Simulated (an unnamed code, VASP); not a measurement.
# Two plane-wave programs on In

```
In
1.0
     5.58638    0.00000    0.00000
    -2.79319    4.83795    0.00000
     0.00000    0.00000    3.49516
In
3
Direct
  0.00000 0.00000 0.00000
  0.33333 0.66667 0.50000
  0.66667 0.33333 0.50000
```

Alike in both runs: task single point; functional BLYP; k mesh 8 × 8 × 10; occupations fermi-dirac, width 0.1 eV; no spin polarisation.

|  | VASP | unnamed code |
| --- | --- | --- |
| version | VASP 6.6.1 | unnamed code |
| potentials or method | VASP PAW PBE potentials, release 64 (In_d) | plane waves (420 eV) with PAW, scalar-relativistic |
| plane-wave cutoff (eV) | 520 | 420 |
| valence electrons in the cell | 39 | 39 |

The unnamed code gave:

- pressure (GPa): 0.2
- traceless stress, the component that is largest in VASP (GPa): -0.17

**Question.** Which values does VASP return?

**Answer.** Pressure (GPa): 0.1; traceless stress, the component that is largest in VASP (GPa): -0.17.

VASP's potentials were made for PBE, not for BLYP. With one functional, cell and mesh, what is left measures potentials, basis and numerics.

Cost of the runs:

- unnamed code: 3.5 s of wall time on 2 threads of an Arm Neoverse V2.

Each time is that of a single run on a shared host, so it is rough. A run may also have computed things that aren't shown. The unnamed code was a development build.
